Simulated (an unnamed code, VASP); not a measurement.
## Two plane-wave programs on Na4BI

```
CELL_PARAMETERS angstrom
-2.02731 3.59893 6.04348
2.02731 -3.59893 6.04348
2.02731 3.59893 -6.04348
ATOMIC_POSITIONS crystal
Na 0.08083 0.37427 0.70656
Na 0.66771 0.37427 0.29344
Na 0.33229 0.62573 0.70656
Na 0.91917 0.62573 0.29344
B 0.00000 0.00000 0.00000
I 0.50000 0.00000 0.50000
```

Alike in both runs: task relaxation of cell and atoms; functional PBE; k mesh 6 × 6 × 6; occupations gaussian, width 0.1 eV; no spin polarisation.

|  | VASP | unnamed code |
| --- | --- | --- |
| version | VASP 6.6.1 | unnamed code |
| potentials or method | VASP PAW PBE potentials, release 64 (Na_pv, B, I) | scalar-relativistic, plane waves, PAW |
| plane-wave cutoff (eV) | 600 | 420 |
| valence electrons in the cell | 38 | 56 |

|  | VASP | unnamed code | unnamed code less VASP |
| --- | --- | --- | --- |
| gap on the k mesh at the Fermi level, each at its own relaxed structure (eV) | none | none | - |
| relaxed volume (Å³/atom) | 30.41 | 30.91 | +0.505 |
| relaxed length of the cell vector where the two differ most in proportion (Å) | 7.764 | 7.779 | +0.0148 |

A gap of «none» marks a metal or a gap that the smearing closes. VASP's potentials hold 38 valence electrons a cell and the unnamed code's 56, so a difference there can come from the potentials and not from the codes.

Spin-orbit coupling is off throughout.

How long it took:

|  | VASP | unnamed code |
| --- | --- | --- |
| wall time | not given | 79 s |
| run on | 1 core | 1 thread |
| processor | virtual AMD Turin | Intel Xeon Platinum 8488C (Sapphire Rapids) |
| launch command | `mpirun -np 1 vasp_std > vasp.out` | `dft run input.yaml --threads 1 --pin off --max-ram 2560MiB --backend cpu --events-out ev --progress --plain --runs-dir out` |

Each time is that of a single run on a shared host, so it is rough. The unnamed code's time covers its whole relaxation, of 6 steps. The unnamed code was a development build.
